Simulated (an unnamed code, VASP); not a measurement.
## Sb in VASP and in the unnamed code

INCAR

```
SYSTEM = Sb
  ALGO = Normal
  EDIFF = 1E-6
  EDIFFG = -0.02
  ENCUT = 600
  GGA = PE
  IBRION = 2
  ISIF = 3
  ISMEAR = 0
  LASPH = .True.
  LCHARG = .False.
  LREAL = .False.
  LWAVE = .False.
  NELM = 80
  NSW = 90
  PREC = Accurate
  SIGMA = 0.1
```

File KPOINTS:

```
k-points
0
Gamma
  12 12 12
  0 0 0
```

File POSCAR:

```
Sb
1.0
    3.1600000000      0.0000000000      0.0000000000
    0.0000000000      3.1600000000      0.0000000000
    0.0000000000      0.0000000000      3.1600000000
Sb
1
Direct
    0.0000000000      0.0000000000      0.0000000000
```

Input for the unnamed code:

```yaml
crystal:
  lattice:
    - [3.16, 0.0, 0.0]
    - [0.0, 3.16, 0.0]
    - [0.0, 0.0, 3.16]
  atoms:
    - { symbol: Sb, position: [0.0, 0.0, 0.0] }
basis:
  ecutwfc: 420
kpoints:
  mp_grid: { grid: [12, 12, 12] }
hamiltonian:
  xc: pbe
scf:
  occupations: { method: gaussian, width: 0.1 }
output:
  forces: true
  stress: true
  eigenvalues: true
relax:
  adjacent_minimum: "off"
  f_tol: 0.02
  max_steps: 70
  cell: { stress_tol: 0.1 }
```

Alike in both runs: task relaxation of cell and atoms; functional PBE; k mesh 12 × 12 × 12; occupations gaussian, width 0.1 eV; no spin polarisation.

|  | VASP | unnamed code |
| --- | --- | --- |
| version | VASP 6.6.1 | unnamed code |
| potentials or method | VASP PAW PBE potentials, release 64 (Sb) | scalar-relativistic, plane waves, PAW |
| plane-wave cutoff (eV) | 600 | 420 |
| valence electrons in the cell | 5 | 15 |

The unnamed code gave:

```
gap on the k mesh at the Fermi level, each at its own relaxed structure (eV)  : none
relaxed volume (Å³/atom)                                                      : 30.14
relaxed length of the cell vector where the two differ most in proportion (Å) : 3.112
```

Problem. What did VASP give for the same quantities?

Solution. gap on the k mesh at the Fermi level, each at its own relaxed structure (eV): none; relaxed volume (Å³/atom): 30.09; relaxed length of the cell vector where the two differ most in proportion (Å): 3.110.

A gap of «none» marks a metal or a gap that the smearing closes. VASP's potentials hold 5 valence electrons a cell and the unnamed code's 15, so a difference there can come from the potentials and not from the codes.

Neither program's run includes spin-orbit coupling.

Run times:

- unnamed code: 2.7 s of wall time on 2 threads of an Intel Xeon Platinum 8581C (Emerald Rapids), started by `dft run input.yaml --threads 2 --pin off --max-ram 5120MiB --backend cpu --events-out ev --progress --plain --runs-dir out`.

Each run was timed once on a shared host, so it is rough. The unnamed code's time covers its whole relaxation, of 4 steps. The unnamed code was a development build.
